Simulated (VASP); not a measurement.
# MgIn15P15 (a cell with a defect) in VASP: single point with PBE0

Aim: the single point of MgIn15P15 (a cell with a defect) with PBE0.

All numbers are computed with VASP 6.6.1; they aren't measurements. Logs are shortened: lines on timing, memory, paths and dates and some standing lists are left out, and cuts for length are marked.

## (1) The cell of the first run

The cell holds a defect, 31 atoms: a = 10.233 Å, b = 10.233 Å, c = 10.233 Å, α = 109.47°, β = 109.47°, γ = 109.47°.

## (2) Single point, PBE0

The input, POSCAR:

```
MgIn15P15
1.0
   -5.9082634700      5.9082634700     -5.9082634700
    5.9082634700      5.9082634700      5.9082634700
    5.9082634700     -5.9082634700     -5.9082634700
In Mg P
15 1 15
Direct
    0.0049431200      0.0008144500      0.0005400000
   -0.0027172800      0.2470014500      0.7465883200
    0.0004251800      0.4939587300      0.5004881400
    0.0261075500      0.7707110100      0.2754326700
    0.2511628100     -0.0042298100      0.7254271300
    0.2511063000      0.4938143600      0.2498765900
    0.2511201300      0.7509787800     -0.0009089600
    0.4757317200     -0.0043754400      0.5004870400
    0.4971823000      0.2469266300      0.2467371500
    0.5048508600      0.5007341300      0.0003968800
    0.5017005700      0.7444470500      0.7510961800
    0.7511867700      0.0009067500      0.2543699500
    0.7524981700      0.2523657800      0.0018667200
    0.7508907600      0.5006575500      0.7541840700
    0.7496897200      0.7510415700      0.5004840300
    0.2509850500      0.2491419700      0.5004827800
    0.0051251100     -0.0014068000      0.7452818600
    0.0058379500      0.5060557600      0.2552003500
    0.0062353900      0.7536588400      0.0095540200
    0.0054485700      0.2442439500      0.5004874500
    0.2510402400      0.2440809200      0.2548999100
    0.2510802400      0.4992531800     -0.0005070200
    0.2511090400      0.7513549100      0.7457634200
    0.4958732900     -0.0014874800      0.2545390300
    0.4971396400      0.2445670100     -0.0086211900
    0.4966074100      0.4896862000      0.7460570700
    0.4963195400      0.7512995100      0.5004819800
    0.7520888400      0.0002547600      0.0014706300
    0.7418109700      0.2444541200      0.7464175200
    0.7500199200      0.4993049700      0.5004610900
    0.7602846500      0.7537722200      0.2556578900
```

The input, INCAR.step1:

```
SYSTEM = MgIn15P15
  PREC = Accurate
  ENCUT = 520
  EDIFF = 1E-5
  ISMEAR = -1
  SIGMA = 0.01
  LREAL = Auto
  LASPH = .True.
  NELM = 120
  ALGO = Normal
  ISIF = 2
  LWAVE = .True.
  LCHARG = .False.
  GGA = PE
  NBANDS = 157
  GGA_COMPAT = .False.
```

The input, INCAR.step2:

```
SYSTEM = MgIn15P15
  PREC = Accurate
  ENCUT = 520
  EDIFF = 1E-6
  ISMEAR = -1
  SIGMA = 0.01
  LREAL = Auto
  LASPH = .True.
  NELM = 120
  ALGO = Normal
  ISIF = 2
  LWAVE = .False.
  LCHARG = .False.
  GGA = PE
  LHFCALC = .True.
  AEXX = 0.25
  PRECFOCK = Fast
  ISTART = 1
  NBANDS = 157
  GGA_COMPAT = .False.
```

The input, KPOINTS:

```
Automatic mesh
0
Gamma
  1 1 1
  0 0 0
```

Potentials or basis: VASP PAW PBE potentials, release 64 (In_d, Mg, P).

Run with:

```
cat potpaw_PBE.64/In_d/POTCAR potpaw_PBE.64/Mg/POTCAR potpaw_PBE.64/P/POTCAR > POTCAR
cp INCAR.step1 INCAR
mpirun -np 1 vasp_gam > vasp.out
cp INCAR.step2 INCAR
mpirun -np 1 vasp_gam > vasp.out
```

OUTCAR:

```text
SYSTEM = MgIn15P15
   PREC = Accurate
   ENCUT = 520
   EDIFF = 1E-6
   ISMEAR = -1
   LREAL = Auto
   LASPH = .True.
   NELM = 120
   ISIF = 2
   GGA = PE
   LHFCALC = .True.
   AEXX = 0.25
   PRECFOCK = Fast
   ISTART = 1

 ion  position               nearest neighbor table
   1  0.005  0.001  0.001-  21 2.54  19 2.57  28 2.59  17 2.61
   2  0.997  0.247  0.747-  20 2.54  17 2.57  22 2.59  29 2.61
   3  0.000  0.494  0.500-  23 2.57  18 2.57  20 2.57  30 2.58
   4  0.026  0.771  0.275-  18 2.58  19 2.60  31 2.60   8 3.76   5 3.76
   5  0.251  0.996  0.725-  23 2.58  25 2.60  17 2.60   8 3.76   4 3.76
   6  0.251  0.494  0.250-  27 2.57  18 2.57  21 2.57  22 2.58
   7  0.251  0.751  0.999-  24 2.55  19 2.55  22 2.58  23 2.59
   8  0.476  0.996  0.500-  27 2.58  29 2.60  24 2.60   5 3.76   4 3.76
   9  0.497  0.247  0.247-  21 2.54  24 2.57  30 2.59  25 2.61
  10  0.505  0.501  0.000-  26 2.54  25 2.57  22 2.59  31 2.61
  11  0.502  0.744  0.751-  27 2.57  23 2.57  26 2.57  28 2.58
  12  0.751  0.001  0.254-  20 2.54  31 2.57  28 2.59  24 2.61
  13  0.752  0.252  0.002-  29 2.55  25 2.55  28 2.58  18 2.59
  14  0.751  0.501  0.754-  26 2.54  29 2.57  30 2.59  19 2.61
  15  0.750  0.751  0.500-  17 2.55  31 2.55  30 2.58  27 2.59
  16  0.251  0.249  0.500-  20 2.50  26 2.50  21 2.50
  17  0.005  0.999  0.745-  15 2.55   2 2.57   5 2.60   1 2.61
  18  0.006  0.506  0.255-   3 2.57   6 2.57   4 2.58  13 2.59
  19  0.006  0.754  0.010-   7 2.55   1 2.57   4 2.60  14 2.61
  20  0.005  0.244  0.500-  16 2.50   2 2.54  12 2.54   3 2.57
  21  0.251  0.244  0.255-  16 2.50   1 2.54   9 2.54   6 2.57
  22  0.251  0.499  0.999-   7 2.58   6 2.58  10 2.59   2 2.59
  23  0.251  0.751  0.746-   3 2.57  11 2.57   5 2.58   7 2.59
  24  0.496  0.999  0.255-   7 2.55   9 2.57   8 2.60  12 2.61
  25  0.497  0.245  0.991-  13 2.55  10 2.57   5 2.60   9 2.61
  26  0.497  0.490  0.746-  16 2.50  10 2.54  14 2.54  11 2.57
  27  0.496  0.751  0.500-   6 2.57  11 2.57   8 2.58  15 2.59
  28  0.752  0.000  0.001-  13 2.58  11 2.58   1 2.59  12 2.59
  29  0.742  0.244  0.746-  13 2.55  14 2.57   8 2.60   2 2.61
  30  0.750  0.499  0.500-  15 2.58   3 2.58   9 2.59  14 2.59
  31  0.760  0.754  0.256-  15 2.55  12 2.57   4 2.60  10 2.61

  LATTYP: Found a body centered cubic cell.
 ALAT       =    11.8165269400

  Lattice vectors:

 A1 = (  -5.9082634700,   5.9082634700,  -5.9082634700)
 A2 = (   5.9082634700,   5.9082634700,   5.9082634700)
 A3 = (   5.9082634700,  -5.9082634700,  -5.9082634700)

Analysis of symmetry for initial positions (statically):
=====================================================================
 Subroutine PRICEL returns:
 Original cell was already a primitive cell.

 Routine SETGRP: Setting up the symmetry group for a
 body centered cubic supercell.

 Subroutine GETGRP returns: Found  1 space group operations
 (whereof  1 operations were pure point group operations)
 out of a pool of 48 trial point group operations.

The static configuration has the point symmetry C_1 .

Analysis of symmetry for dynamics (positions and initial velocities):
=====================================================================
 Subroutine PRICEL returns:
 Original cell was already a primitive cell.

 Routine SETGRP: Setting up the symmetry group for a
 body centered cubic supercell.

 Subroutine GETGRP returns: Found  1 space group operations
 (whereof  1 operations were pure point group operations)
 out of a pool of 48 trial point group operations.

The dynamic configuration has the point symmetry C_1 .

 Subroutine INISYM returns: Found  1 space group operations
 (whereof  1 operations are pure point group operations),
 and found     1 'primitive' translations

----------------------------------------------------------------------------------------

                                     Primitive cell

  volume of cell :     824.9727

  direct lattice vectors                    reciprocal lattice vectors
    -5.908263470  5.908263470 -5.908263470     0.000000000  0.084627235 -0.084627235
     5.908263470  5.908263470  5.908263470     0.084627235  0.084627235  0.000000000
     5.908263470 -5.908263470 -5.908263470     0.084627235  0.000000000 -0.084627235

  length of vectors
    10.233412515 10.233412515 10.233412515     0.119680983  0.119680983  0.119680983

  position of ions in fractional coordinates (direct lattice)
     0.004943120  0.000814450  0.000540000
     0.997282720  0.247001450  0.746588320
     0.000425180  0.493958730  0.500488140
     0.026107550  0.770711010  0.275432670
     0.251162810  0.995770190  0.725427130
     0.251106300  0.493814360  0.249876590
[... 23 lines left out ...]
     0.750019920  0.499304970  0.500461090
     0.760284650  0.753772220  0.255657890

  ion indices of the primitive-cell ions
   primitive index   ion index
                 1           1
                 2           2
                 3           3
                 4           4
                 5           5
                 6           6
[... 23 lines left out ...]
                30          30
                31          31

----------------------------------------------------------------------------------------

 KPOINTS: Automatic mesh

Automatic generation of k-mesh.
 Grid dimensions read from file:
 generate k-points for:    1    1    1

 Generating k-lattice:

  Cartesian coordinates                     Fractional coordinates (reciprocal lattice)
     0.000000000  0.084627235 -0.084627235     1.000000000  0.000000000  0.000000000
     0.084627235  0.084627235  0.000000000     0.000000000  1.000000000  0.000000000
     0.084627235  0.000000000 -0.084627235     0.000000000  0.000000000  1.000000000

  Length of vectors
     0.119680983  0.119680983  0.119680983

  Shift w.r.t. Gamma in fractional coordinates (k-lattice)
     0.000000000  0.000000000  0.000000000

 Subroutine IBZKPT returns following result:
 ===========================================

 Found      1 irreducible k-points:

 Following reciprocal coordinates:
            Coordinates               Weight
  0.000000  0.000000  0.000000      1.000000
   k-points           NKPTS =      1   k-points in BZ     NKDIM =      1   number of bands    NBANDS=    157
   number of dos      NEDOS =    301   number of ions     NIONS =     31
   total plane-waves  NPLWV = 512000
   dimension x,y,z NGX =    80 NGY =   80 NGZ =   80
   dimension x,y,z NGXF=   160 NGYF=  160 NGZF=  160
   ions per type =              15   1  15
   NGX,Y,Z   is equivalent  to a cutoff of  13.00, 13.00, 13.00 a.u.
   NGXF,Y,Z  is equivalent  to a cutoff of  25.99, 25.99, 25.99 a.u.
 SYSTEM =  MgIn15P15
   PREC   = accura    normal or accurate (medium, high low for compatibility)
   ISTART =      1    job   : 0-new  1-cont  2-samecut
   ICHARG =      0    charge: 1-file 2-atom 10-const
   ISPIN  =      1    spin polarized calculation?
   LNONCOLLINEAR =      F non collinear calculations
   LSORBIT =      F    spin-orbit coupling
   LASPH  =      T    aspherical Exc in radial PAW
   ENCUT  =  520.0 eV  38.22 Ry    6.18 a.u.  19.03 19.03 19.03*2*pi/ulx,y,z
   NELM   =    120;   NELMIN=  2; NELMDL=  0     # of ELM steps
   EDIFF  = 0.1E-05   stopping-criterion for ELM
   LREAL  =      T    real-space projection
   EDIFFG = 0.1E-04   stopping-criterion for IOM
   NSW    =      0    number of steps for IOM
   IBRION =     -1    ionic relax: 0-MD 1-quasi-New 2-CG
   NFREE  =      0    steps in history (QN), initial steepest desc. (CG)
   ISIF   =      2    stress and relaxation
   ISYM   =      3    0-nonsym 1-usesym 2-fastsym
   POTIM  = 0.5000    time-step for ionic-motion
   TEBEG  =    0.0;   TEEND  =   0.0 temperature during run
   PSTRESS=    0.0 pullay stress
   NELECT =     272.0000    total number of electrons
   NUPDOWN=      -1.0000    fix difference up-down
   EMIN   =  10.00;   EMAX   =-10.00  energy-range for DOS
   EFERMI =   0.00;   METHOD = LEGACY
   ISMEAR =    -1;   SIGMA  =   0.01  broadening in eV -4-tet -1-fermi 0-gaus
   EFERMI_NEDOS =   21; number of points for ismear=-14 and -15
   IALGO  =     38    algorithm
   IMIX   =      1    mixing-type and parameters
     AMIX     =   0.40;   BMIX     =  1.00
     AMIX_MAG =   1.60;   BMIX_MAG =  1.00
  volume/ion in A,a.u.               =      26.61       179.59
  Fermi-wavevector in a.u.,A,eV,Ry     =   1.130971  2.137224 17.403134  1.279094
  Thomas-Fermi vector in A             =   2.267668
   LORBIT       =      0    0 simple, 1 ext, 2 COOP (PROOUT), +10 PAW based schemes
   GGA     = PE    functional components
   LHFCALC =     T    Hartree Fock is set to
   PRECFOCK=fast      Normal, Fast or Accurate (Low or Medium for compatibility)
   ENCUT4O =  -1.0   cutoff for four orbital integrals eV
   NKREDX  =     1    reduce k-point grid by
   NKREDY  =     1    reduce k-point grid by
   NKREDZ  =     1    reduce k-point grid by
   AEXX    =    0.2500 exact exchange contribution
   HFSCREEN=    0.0000 screening length (either q_TF or 0.3 A-1)
   HFSCREENC=   0.0000 screening length for correlation (either q_TF or 0.3 A-1)
   ENCUTFOCK=  -1.0 apply spherical cutoff to Coloumb kernel
   IVDW    =     0    specifies the selected vdW correction
   LEPSILON=     F    determine dielectric tensor
   LRPA    =     F    only Hartree local field effects (RPA)
 non-spin polarized calculation
  energy-cutoff  :      520.00
  volume of cell :      824.97
 maximum number of plane-waves:     11077
 NGX is ok and might be reduce to    80
  NGX = 40; NGY = 40; NGZ = 40

 number of electron     271.9999968 magnetization

 Free energy of the ion-electron system (eV)
  ---------------------------------------------------
  ext. energy  EPLUGINS =         0.00000000
  ---------------------------------------------------
  free energy    TOTEN  =      -165.25285066 eV

  energy without entropy =     -165.25285066  energy(sigma->0) =     -165.25285066

 E-fermi :   3.7992     XC(G=0):  -7.1361

 val. band max:        3.5065483908   @ k =   0.0000   0.0000   0.0000
 cond. band min:       6.4954143440   @ k =   0.0000   0.0000   0.0000
 fundamental gap:      2.9888659532
 Fermi energy:         3.7992226360

 k-point     1 :       0.0000    0.0000    0.0000
  band No.  band energies     occupation
      1     -12.4370      2.00000
      2     -12.4368      2.00000
      3     -12.4176      2.00000
      4     -12.3977      2.00000
      5     -12.3973      2.00000
      6     -12.3851      2.00000
[... 140 lines left out ...]
    147       8.2840      0.00000
    148       8.2841      0.00000
 [bands above 148 left out]

------------------------ aborting loop because EDIFF is reached ----------------------------------------

  FORCE on cell =-STRESS in cart. coord.  units (eV):
  Direction    XX          YY          ZZ          XY          YZ          ZX
  --------------------------------------------------------------------------------------
  -------------------------------------------------------------------------------------
  Total      -10.4294868    -10.4040708    -10.4196139      0.5439318      0.5067104      0.5236638
  in kB      -20.2550802    -20.2057199    -20.2359061      1.0563686      0.9840810      1.0170062
  external PRESSURE =     -20.2322354 kB  Pullay stress =       0.0000000 kB

 VOLUME and BASIS-vectors are now :
 -----------------------------------------------------------------------------
  energy-cutoff  :      520.00
  volume of cell :      824.97
      direct lattice vectors                 reciprocal lattice vectors
    -5.908263470  5.908263470 -5.908263470     0.000000000  0.084627235 -0.084627235
     5.908263470  5.908263470  5.908263470     0.084627235  0.084627235  0.000000000
     5.908263470 -5.908263470 -5.908263470     0.084627235  0.000000000 -0.084627235

 POSITION                                       TOTAL-FORCE (eV/Angst)
 -----------------------------------------------------------------------------------
     -0.02120      0.03083     -0.02758         0.024265      0.004857     -0.027453
     -0.02182      2.94052     -8.84390        -0.032345      0.021900      0.002222
      5.87294     -0.03607     -0.04109         0.002769      0.010944     -0.005876
      6.02664      3.08049      2.77198        -0.115227     -0.119066      0.092583
      8.68535      3.08119      0.11332         0.090065     -0.122275     -0.114019
      2.91032      2.92485     -0.04235         0.014609     -0.002281      0.001208
[... 23 lines left out ...]
      1.47557      4.42448     -4.43815        -0.005089      0.004370     -0.004486
      1.47202      7.43495     -1.54897         0.031875      0.008142     -0.021830
 -----------------------------------------------------------------------------------
    total drift:                                0.020262     -0.008733      0.016501

  FREE ENERGIE OF THE ION-ELECTRON SYSTEM (eV)
  ---------------------------------------------------
  free  energy   TOTEN  =      -165.2528506612 eV

  energy  without entropy=     -165.2528506612  energy(sigma->0) =     -165.25285066
```

It took 42 min on 1 thread of Intel Xeon 8259CL, shared host; peak memory 1.1 GiB.

What came out:

```
Free energy            : -165.2529 eV
Pressure               : -2.0 GPa
Largest force          : 0.190 eV/Å
Band gap on the k mesh : 2.99 eV
```

Forces on the atoms (eV/Å):
```
In   0.024  0.005 -0.027
In  -0.032  0.022  0.002
In   0.003  0.011 -0.006
In  -0.115 -0.119  0.093
In   0.090 -0.122 -0.114
In   0.015 -0.002  0.001
In   0.019 -0.013 -0.012
In  -0.115  0.095 -0.117
In   0.018 -0.031  0.002
In  -0.028  0.001  0.027
In   0.000 -0.006  0.012
In   0.000  0.026 -0.030
In  -0.007 -0.001  0.014
In   0.007 -0.032  0.022
In  -0.015  0.009 -0.008
Mg   0.050  0.054  0.050
P   -0.022  0.008  0.031
P    0.006  0.005 -0.022
P    0.010  0.032 -0.022
P    0.073 -0.081  0.075
P   -0.083  0.078  0.075
P    0.002 -0.002 -0.005
P   -0.022  0.007  0.007
P    0.009 -0.020  0.031
P   -0.022  0.033  0.011
P    0.075  0.077 -0.083
P    0.005 -0.019  0.006
P   -0.004 -0.004  0.002
P    0.032 -0.021  0.009
P   -0.005  0.004 -0.004
P    0.032  0.008 -0.022
```

Caveat: the k points lie up to 0.75 Å⁻¹ apart; the PAW data sets were made with another functional, which shifts forces and pressure a little; spin-orbit coupling is left out, which moves the levels of the heavy elements.
